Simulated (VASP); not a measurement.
Input of a VASP 6.6.1 run:

File INCAR:

```
SYSTEM = PtS2
PREC = Accurate ; ENCUT = 520
EDIFF = 1E-6 ; ISMEAR = 0
SIGMA = 0.05 ; LREAL = .False.
LASPH = .True. ; NELM = 100
ALGO = Normal ; ISIF = 2
LWAVE = .False. ; LCHARG = .False.
GGA = PE ; IBRION = 2
NSW = 50 ; EDIFFG = -0.01
```

The input KPOINTS:

```
regular mesh
0
Gamma
  12 12 6
  0 0 0
```

Contents of POSCAR:

```
PtS2
1.0
    3.5599019044      0.0000000000      0.0000000000
   -1.7799509522      3.0829654842      0.0000000000
    0.0000000000      0.0000000000      7.0824248387
Pt S
1 2
Direct
    0.0000000000      0.0000000000      0.0000000000
    0.3333333333      0.6666666667      0.1889525212
    0.6666666667      0.3333333333      0.8110474788
```

Potentials or basis: VASP PAW PBE potentials, release 64 (Pt, S).

Run with:

```sh
$ cat potpaw_PBE.64/Pt/POTCAR potpaw_PBE.64/S/POTCAR > POTCAR
$ mpirun -np 1 vasp_std > vasp.out
```

Estimate the energy gained by relaxing.

42.7 meV/atom.

Predict the band gap on the k mesh.

1.63 eV (least direct gap 1.76 eV).

Step by step:
```tsv
step	energy change (eV)	largest force (eV/Å)	pressure (GPa)
1	0.0000	1.1913	-4.97
2	-0.1015	0.5624	-2.22
3	-0.1281	0.0040	0.25
```

Caveat: spin-orbit coupling is left out, which moves the levels of the heavy elements; this functional lacks dispersion, which binds layers or chains, so the pressure and a relaxed spacing across them are unreliable. A k mesh can miss the band edges.

The PBE relaxation behind this (3 atoms in its input) took 5.7 min of wall time on one MPI rank of Intel Xeon (Emerald Rapids). The host was shared with other jobs, which can slow a run.
